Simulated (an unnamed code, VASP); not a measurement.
# Si8N: VASP beside the unnamed code

INCAR

```
SYSTEM = Si8N
PREC = Accurate
ENCUT = 520
EDIFF = 1E-6
ISMEAR = 0
SIGMA = 0.15
LREAL = .FALSE.
LASPH = .TRUE.
NELM = 120
ALGO = Normal
ISIF = 2
LWAVE = .FALSE.
LCHARG = .FALSE.
GGA = CA
NBANDS = 28
GGA_COMPAT = .FALSE.
```

KPOINTS

```
regular mesh
0
G
  6 6 6
  0 0 0
```

File POSCAR:

```
Si8N
1.0
    4.6579848274      2.6892887940      1.8598059153
   -4.6579848274      2.6892887940      1.8598059153
    0.0000000000     -5.3785775880      1.8598059153
Si N
8 1
Direct
    0.0230623328      0.7214165780      0.5253456073
    0.9769376672      0.2785834220      0.4746543927
    0.7155045384      0.7155045384      0.7155045384
    0.2785834220      0.4746543927      0.9769376672
    0.4746543927      0.9769376672      0.2785834220
    0.7214165780      0.5253456073      0.0230623328
    0.2844954616      0.2844954616      0.2844954616
    0.5253456073      0.0230623328      0.7214165780
    0.0214165780      0.1253456073     -1.0769376672
```

Input for the unnamed code:

```yaml
crystal:
  lattice:
    - [4.6579848274, 2.689288794, 1.8598059153]
    - [-4.6579848274, 2.689288794, 1.8598059153]
    - [0.0, -5.378577588, 1.8598059153]
  atoms:
    - { symbol: Si, position: [0.0230623328, 0.721416578, 0.5253456073] }
    - { symbol: Si, position: [0.9769376672, 0.278583422, 0.4746543927] }
    - { symbol: Si, position: [0.7155045384, 0.7155045384, 0.7155045384] }
    - { symbol: Si, position: [0.278583422, 0.4746543927, 0.9769376672] }
    - { symbol: Si, position: [0.4746543927, 0.9769376672, 0.278583422] }
    - { symbol: Si, position: [0.721416578, 0.5253456073, 0.0230623328] }
    - { symbol: Si, position: [0.2844954616, 0.2844954616, 0.2844954616] }
    - { symbol: Si, position: [0.5253456073, 0.0230623328, 0.721416578] }
    - { symbol: "N", position: [0.021416578, 0.1253456073, -1.0769376672] }
basis:
  ecutwfc: 420
kpoints:
  mp_grid: { grid: [6, 6, 6] }
hamiltonian:
  xc: lda
  pseudopotentials: { kind: paw, paw: { folder: soft_1 } }
scf:
  occupations: { method: gaussian, width: 0.15 }
output:
  forces: true
  stress: true
  eigenvalues: true
  write_density: true
  write_potential: true
  elf: true
  volumetric_format: npy
```

Alike in both runs: task single point; functional LDA; k mesh 6 × 6 × 6; occupations gaussian, width 0.15 eV; no spin polarisation.

```csv
,VASP,unnamed code
version,VASP 6.6.1,unnamed code
potentials or method,"VASP PAW LDA potentials, release 64 (Si, N)","scalar-relativistic, plane waves, PAW"
plane-wave cutoff (eV),520,420
valence electrons in the cell,37,37
```

VASP gave:

- gap on the k mesh at the Fermi level (eV): none
- pressure (GPa): 3.6
- traceless stress, the component that is largest in VASP (GPa): -5.34
- rms of the force components (eV/Å): 0.621

Which values does the unnamed code return?

gap on the k mesh at the Fermi level (eV): none; pressure (GPa): 3.5; traceless stress, the component that is largest in VASP (GPa): -5.32; rms of the force components (eV/Å): 0.624.

The unnamed code warns that its potentials were made for another functional, while VASP's fit it. LDA's correlation is that of Perdew and Zunger in VASP and of Perdew and Wang (1992) in the unnamed code. Atom by atom the forces differ by 0.014 eV/Å (rms over components). A gap of «none» marks a metal or a gap that the smearing closes.

Run times:

|  | VASP | unnamed code |
| --- | --- | --- |
| wall time | not given | 15 s |
| run on | 1 core | 4 threads |
| processor | virtual AMD Turin | Arm Neoverse V2 |
| launch command | `mpirun -np 1 vasp_std > vasp.out` | `dft run input.yaml --threads 4 --pin off --max-ram 8192MiB --backend cpu --events-out ev --progress --plain --runs-dir out` |

Each run was timed once on a host shared with other jobs, which can slow it. A time includes anything else that the run computed. The unnamed code was a development build. These times show the scale of the cost.
